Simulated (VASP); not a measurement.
A run of VASP 6.6.1:

Contents of INCAR:

```
  PREC = Accurate
  ENCUT = 520
  EDIFF = 1E-7
  ISMEAR = -1
  SIGMA = 0.05
  LREAL = F
  LASPH = T
  NELM = 60
  ALGO = Normal
  ISIF = 2
  LWAVE = F
  LCHARG = F
  GGA = PE
  NBANDS = 10
```

KPOINTS

```
Automatic mesh
0
Gamma
  12 12 12
```

POSCAR

```
Na
1.0
   -2.1810250000      2.1175000000      2.1175000000
    2.1175000000     -2.1810250000      2.1175000000
    2.1175000000      2.1175000000     -2.1810250000
Na
1
Direct
    0.0000000000      0.0000000000      0.0000000000
```

Potentials or basis: VASP PAW PBE potentials, release 64 (Na_pv).

Run with:

```sh
$ cat potpaw_PBE.64/Na_pv/POTCAR > POTCAR
$ mpirun -np 1 vasp_std > vasp.out
```

Hardware: 1 thread of Intel(R) Xeon(R) Platinum 8488C (Sapphire Rapids), on a shared host.

Question: How long does it take, and how much memory?

Answer: Run time: 37 s on 1 thread of Intel(R) Xeon(R) Platinum 8488C (Sapphire Rapids) (shared host), peak memory 0.19 GiB. Counts: scf iterations 11, k points 189.
